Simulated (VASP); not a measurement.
# Bi (Fm-3m) in VASP: notebook, part 2 of 2

VASP 6.6.1. Earlier steps stand in the parts before.

## 3. Electric field gradients, PBE (volume scaled by 1.05)

INCAR

```
SYSTEM = Bi
ALGO = Normal
EDIFF = 1E-8
ENCUT = 520
GGA = PE
ISIF = 2
ISMEAR = -1
LASPH = .TRUE.
LCHARG = .FALSE.
LEFG = .TRUE.
LREAL = .FALSE.
LWAVE = .FALSE.
NBANDS = 14
NELM = 100
PREC = Accurate
SIGMA = 0.05
```

KPOINTS

```
k-points
0
G
  16 16 16
  0 0 0
```

POSCAR

```
Bi
1.0
    0.0000000000      2.5558808605      2.5558808605
    2.5558808605      0.0000000000      2.5558808605
    2.5558808605      2.5558808605      0.0000000000
Bi
1
Direct
    0.0000000000      0.0000000000      0.0000000000
```

Potentials or basis: VASP PAW PBE potentials, release 64 (Bi_d).

The run is started by

```
> cat potpaw_PBE.64/Bi_d/POTCAR > POTCAR
> mpirun -np 1 vasp_std > vasp.out
```

OUTCAR:

```text
SYSTEM = Bi
   EDIFF = 1E-8
   ENCUT = 520
   GGA = PE
   ISIF = 2
   ISMEAR = -1
   LASPH = .TRUE.
   LREAL = .FALSE.
   NELM = 100
   PREC = Accurate

 ion  position               nearest neighbor table
   1  0.000  0.000  0.000-

  LATTYP: Found a face centered cubic cell.
 ALAT       =     5.1117617210

  Lattice vectors:

 A1 = (   0.0000000000,   2.5558808605,   2.5558808605)
 A2 = (   2.5558808605,   0.0000000000,   2.5558808605)
 A3 = (   2.5558808605,   2.5558808605,   0.0000000000)

Analysis of symmetry for initial positions (statically):
=====================================================================
 Subroutine PRICEL returns:
 Original cell was already a primitive cell.

 Routine SETGRP: Setting up the symmetry group for a
 face centered cubic supercell.

 Subroutine GETGRP returns: Found 48 space group operations
 (whereof 48 operations were pure point group operations)
 out of a pool of 48 trial point group operations.

The static configuration has the point symmetry O_h .

Analysis of symmetry for dynamics (positions and initial velocities):
=====================================================================
 Subroutine PRICEL returns:
 Original cell was already a primitive cell.

 Routine SETGRP: Setting up the symmetry group for a
 face centered cubic supercell.

 Subroutine GETGRP returns: Found 48 space group operations
 (whereof 48 operations were pure point group operations)
 out of a pool of 48 trial point group operations.

The dynamic configuration has the point symmetry O_h .
[... 161 lines left out ...]
      9      11.6348      0.00000
     10      15.2004      0.00000
     11      16.2467      0.00000
     12      17.5998      0.00000
     13      17.5998      0.00000
     14      17.5998      0.00000
[... 377 lines left out ...]
      1     -15.9111      2.00000
      2     -15.9059      2.00000
      3     -15.9030      2.00000
      4     -15.8596      2.00000
      5     -15.8549      2.00000
      6      -5.8298      2.00000
      7      10.0871      0.00000
      8      11.0081      0.00000
      9      11.6470      0.00000
     10      15.6307      0.00000
     11      16.1291      0.00000
     12      17.7090      0.00000
     13      18.4372      0.00000
     14      19.2705      0.00000

 [... further k-points ...]

------------------------ aborting loop because EDIFF is reached ----------------------------------------

  FORCE on cell =-STRESS in cart. coord.  units (eV):
  Direction    XX          YY          ZZ          XY          YZ          ZX
  --------------------------------------------------------------------------------------
  -------------------------------------------------------------------------------------
  Total       -0.4830303     -0.4830303     -0.4830303     -0.0000000     -0.0000000      0.0000000
  in kB      -23.1757137    -23.1757137    -23.1757137     -0.0000000     -0.0000000      0.0000000
  external PRESSURE =     -23.1757137 kB  Pullay stress =       0.0000000 kB

 VOLUME and BASIS-vectors are now :
 -----------------------------------------------------------------------------
  energy-cutoff  :      520.00
  volume of cell :       33.39
      direct lattice vectors                 reciprocal lattice vectors
     0.000000000  2.555880860  2.555880860    -0.195627272  0.195627272  0.195627272
     2.555880860  0.000000000  2.555880860     0.195627272 -0.195627272  0.195627272
     2.555880860  2.555880860  0.000000000     0.195627272  0.195627272 -0.195627272

 POSITION                                       TOTAL-FORCE (eV/Angst)
 -----------------------------------------------------------------------------------
      0.00000      0.00000      0.00000         0.000000     -0.000000      0.000000
 -----------------------------------------------------------------------------------
    total drift:                               -0.000000     -0.000000     -0.000000

  FREE ENERGIE OF THE ION-ELECTRON SYSTEM (eV)
  ---------------------------------------------------
  free  energy   TOTEN  =        -3.6942918870 eV

  energy  without entropy=       -3.6870323299  energy(sigma->0) =       -3.69066211

 Electric field gradients (V/A^2)
---------------------------------------------------------------------
 ion       V_xx      V_yy      V_zz      V_xy      V_xz      V_yz
---------------------------------------------------------------------
   1      -0.000     0.000     0.000     0.001     0.001     0.001
---------------------------------------------------------------------

 Electric field gradients after diagonalization (V/A^2)
 (convention: |V_zz| > |V_xx| > |V_yy|)
----------------------------------------------------------------------
 ion       V_xx      V_yy      V_zz     asymmetry (V_yy - V_xx)/ V_zz
----------------------------------------------------------------------
   1      -0.001    -0.001     0.003       0.000
----------------------------------------------------------------------

           NMR quadrupolar parameters

 Cq : quadrupolar parameter    Cq=e*Q*V_zz/h
 eta: asymmetry parameters     (V_yy - V_xx)/ V_zz
 Q  : nuclear electric quadrupole moment in mb (millibarn)
----------------------------------------------------------------------
 ion       Cq(MHz)       eta       Q (mb)
----------------------------------------------------------------------
   1       0.000       0.000       1.000
----------------------------------------------------------------------
```

OSZICAR:

```text
N       E                     dE             d eps       ncg     rms          rms(c)
DAV:   1     0.114419626788E+03    0.11442E+03   -0.76018E+03  4072   0.120E+03
DAV:   2     0.314148906418E+01   -0.11128E+03   -0.10795E+03  4372   0.337E+02
DAV:   3    -0.353011085314E+01   -0.66716E+01   -0.66410E+01  5020   0.801E+01
DAV:   4    -0.369104775835E+01   -0.16094E+00   -0.16086E+00  5200   0.133E+01
DAV:   5    -0.369771153812E+01   -0.66638E-02   -0.66635E-02  5838   0.243E+00    0.460E-01
DAV:   6    -0.369429385619E+01    0.34177E-02   -0.80588E-03  5410   0.120E+00    0.289E-01
DAV:   7    -0.369421360083E+01    0.80255E-04   -0.59146E-03  5260   0.976E-01    0.850E-02
DAV:   8    -0.369428830520E+01   -0.74704E-04   -0.58737E-04  5334   0.358E-01    0.129E-02
DAV:   9    -0.369429138934E+01   -0.30841E-05   -0.13226E-05  5568   0.483E-02    0.454E-03
DAV:  10    -0.369429179237E+01   -0.40303E-06   -0.18321E-06  5194   0.162E-02    0.505E-04
DAV:  11    -0.369429189435E+01   -0.10199E-06   -0.13598E-07  5566   0.411E-03    0.205E-04
DAV:  12    -0.369429188695E+01    0.73996E-08   -0.12598E-08  3806   0.177E-03
   1 F= -.36942919E+01 E0= -.36906621E+01  d E =-.725956E-02
```

Wall time 24 s (1 thread of Intel Xeon 6975P-C (Granite Rapids), shared host); peak memory 0.19 GiB.

Results:

```yaml
Free_energy: -3.6943 eV
Pressure: -2.3 GPa
```

Levels at points of the mesh, in eV from the Fermi level:
```
           k point  band 5  band 6  band 7  band 8  band 9  band 10
(0.00, 0.00, 0.00)  -23.05  -13.18    4.45    4.45    4.45     8.01
(0.50, 0.00, 0.00)  -22.99  -10.68   -4.92    3.03    3.03     6.89
(0.50, 0.50, 0.00)  -22.97   -9.73   -4.18    0.31    0.31     3.96
```

Caveat: the cell differs from its parent crystal (volume scaled by 1.05); without QUAD_EFG the Cq values of the log hold for a quadrupole moment of 1 mb, not for the nuclei; spin-orbit coupling is left out, which moves the levels of the heavy elements.

## 4. Density of states, PBE

This run uses another cell than the first one, of 31.80 Å³/atom, 0.976 times its volume.

POSCAR

```
Bi
1.0
    0.0000000000      2.5146497657      2.5146497657
    2.5146497657      0.0000000000      2.5146497657
    2.5146497657      2.5146497657      0.0000000000
Bi
1
Direct
    0.0000000000      0.0000000000      0.0000000000
```

INCAR.step1

```
PREC = Accurate ; ENCUT = 520
EDIFF = 1E-6 ; ISMEAR = -1
SIGMA = 0.05 ; LREAL = F
LASPH = T ; NELM = 80
ALGO = Normal ; ISIF = 2
LWAVE = F ; LCHARG = T
GGA = PE ; NBANDS = 14
```

KPOINTS.step1

```
Automatic mesh
0
Gamma
  16 16 16
```

INCAR.step2

```
PREC = Accurate ; ENCUT = 520
EDIFF = 1E-6 ; ISMEAR = -5
SIGMA = 0.05 ; LREAL = F
LASPH = T ; NELM = 80
ALGO = Normal ; ISIF = 2
LWAVE = F ; LCHARG = F
GGA = PE ; LORBIT = 10
NEDOS = 1001 ; ICHARG = 11
```

KPOINTS.step2

```
Automatic mesh
0
Gamma
  24 24 24
```

Potentials or basis: VASP PAW PBE potentials, release 64 (Bi_d).

The run is started by

```
> cat potpaw_PBE.64/Bi_d/POTCAR > POTCAR
> cp INCAR.step1 INCAR
> cp KPOINTS.step1 KPOINTS
> mpirun -np 1 vasp_std > vasp.out
> cp INCAR.step2 INCAR
> cp KPOINTS.step2 KPOINTS
> mpirun -np 1 vasp_std > vasp.out
```

OUTCAR:

```text
PREC = Accurate
   ENCUT = 520
   EDIFF = 1E-6
   ISMEAR = -5
   LREAL = F
   LASPH = T
   NELM = 80
   ISIF = 2
   GGA = PE
   LORBIT = 10
   ICHARG = 11

 ion  position               nearest neighbor table
   1  0.000  0.000  0.000-

  LATTYP: Found a face centered cubic cell.
 ALAT       =     5.0292995314

  Lattice vectors:

 A1 = (   0.0000000000,   2.5146497657,   2.5146497657)
 A2 = (   2.5146497657,   0.0000000000,   2.5146497657)
 A3 = (   2.5146497657,   2.5146497657,   0.0000000000)

Analysis of symmetry for initial positions (statically):
=====================================================================
 Subroutine PRICEL returns:
 Original cell was already a primitive cell.

 Routine SETGRP: Setting up the symmetry group for a
 face centered cubic supercell.

 Subroutine GETGRP returns: Found 48 space group operations
 (whereof 48 operations were pure point group operations)
 out of a pool of 48 trial point group operations.

The static configuration has the point symmetry O_h .

[... 168 lines left out ...]
      1     -15.3533      2.00000
      2     -15.3533      2.00000
      3     -15.3533      2.00000
      4     -15.2883      2.00000
      5     -15.2883      2.00000
      6      -5.7247      2.00000
      7      12.5344      0.00000
      8      12.5344      0.00000
      9      12.5344      0.00000
     10      16.3288      0.00000
     11      16.8103      0.00000
[... 309 lines left out ...]
 k-point    24 :       0.4583    0.0417    0.0000
  band No.  band energies     occupation
      1     -15.3471      2.00000
      2     -15.3432      2.00000
      3     -15.3430      2.00000
      4     -15.2264      2.00000
      5     -15.2208      2.00000
      6      -3.1146      2.00000
      7       2.8711      2.00000
      8      10.8282      0.00000
      9      10.8916      0.00000
     10      15.1724      0.00000
     11      16.0880      0.00000

 [... further k-points ...]

------------------------ aborting loop because EDIFF is reached ----------------------------------------

  FORCE on cell =-STRESS in cart. coord.  units (eV):
  Direction    XX          YY          ZZ          XY          YZ          ZX
  --------------------------------------------------------------------------------------
  -------------------------------------------------------------------------------------
  Total       -0.0227422     -0.0227422     -0.0227422     -0.0000000     -0.0000000     -0.0000000
  in kB       -1.1457273     -1.1457273     -1.1457273     -0.0000000     -0.0000000     -0.0000000
  external PRESSURE =      -1.1457273 kB  Pullay stress =       0.0000000 kB

 VOLUME and BASIS-vectors are now :
 -----------------------------------------------------------------------------
  energy-cutoff  :      520.00
  volume of cell :       31.80
      direct lattice vectors                 reciprocal lattice vectors
     0.000000000  2.514649766  2.514649766    -0.198834846  0.198834846  0.198834846
     2.514649766  0.000000000  2.514649766     0.198834846 -0.198834846  0.198834846
     2.514649766  2.514649766  0.000000000     0.198834846  0.198834846 -0.198834846

 POSITION                                       TOTAL-FORCE (eV/Angst)
 -----------------------------------------------------------------------------------
      0.00000      0.00000      0.00000        -0.000000     -0.000000      0.000000
 -----------------------------------------------------------------------------------
    total drift:                                0.000000      0.000000     -0.000000

  FREE ENERGIE OF THE ION-ELECTRON SYSTEM (eV)
  ---------------------------------------------------
  free  energy   TOTEN  =        -3.7033100810 eV

  energy  without entropy=       -3.7033100810  energy(sigma->0) =       -3.70331008

 total charge

# of ion       s       p       d       tot
------------------------------------------
    1        1.563   1.232   9.920  12.715
```

OSZICAR.step1:

```text
N       E                     dE             d eps       ncg     rms          rms(c)
DAV:   1     0.114875631889E+03    0.11488E+03   -0.76444E+03  4104   0.123E+03
DAV:   2     0.294458095307E+01   -0.11193E+03   -0.10854E+03  4324   0.338E+02
DAV:   3    -0.355143217484E+01   -0.64960E+01   -0.64710E+01  5098   0.791E+01
DAV:   4    -0.370279913256E+01   -0.15137E+00   -0.15133E+00  5064   0.130E+01
DAV:   5    -0.370964387187E+01   -0.68447E-02   -0.68446E-02  5898   0.252E+00    0.444E-01
DAV:   6    -0.370621338731E+01    0.34305E-02   -0.78769E-03  5442   0.118E+00    0.273E-01
DAV:   7    -0.370587569749E+01    0.33769E-03   -0.52077E-03  5410   0.957E-01    0.818E-02
DAV:   8    -0.370593645284E+01   -0.60755E-04   -0.54217E-04  5282   0.344E-01    0.110E-02
DAV:   9    -0.370593677496E+01   -0.32212E-06   -0.12725E-05  5768   0.492E-02    0.479E-03
DAV:  10    -0.370593698541E+01   -0.21044E-06   -0.14933E-06  4718   0.120E-02
   1 F= -.37059370E+01 E0= -.37021186E+01  d E =-.763677E-02
```

Run time: 53 s. Hardware: 1 thread of Intel Xeon 6975P-C (Granite Rapids), shared host; peak memory 0.26 GiB.

What came out:

```yaml
Valence_electrons_inside_the_program's_atomic_spheres: Bi 12.71
```

Caveat: spin-orbit coupling is left out, which moves the levels of the heavy elements; tetrahedron occupations give inexact forces and stress in metals.

## 5. Overview

| task | cell | k mesh for the DOS | occupations for the DOS | gap on the mesh (eV) | pressure (GPa) |
| --- | --- | --- | --- | --- | --- |
| electric field gradients | a = 3.586 Å, angles 60.0°, 1 atom | - | - | none | -1.3 |
| electric field gradients | a = 3.615 Å, angles 60.0°, 1 atom | - | - | none | -2.3 |
| density of states | a = 3.556 Å, angles 60.0°, 1 atom | 24 × 24 × 24 | tetrahedron | - | - |

Alike in all rows: level PBE; potentials or basis VASP PAW PBE potentials, release 64 (Bi_d); no spin polarisation; k mesh 16 × 16 × 16; cutoff (eV) 520; smearing fermi-dirac 0.05 eV.

Caveats: spin-orbit coupling is left out, which moves the levels of the heavy elements; tetrahedron occupations give inexact forces and stress in metals (some runs).

Total energies depend on the potentials used, so only differences within one code and one set of settings carry meaning.
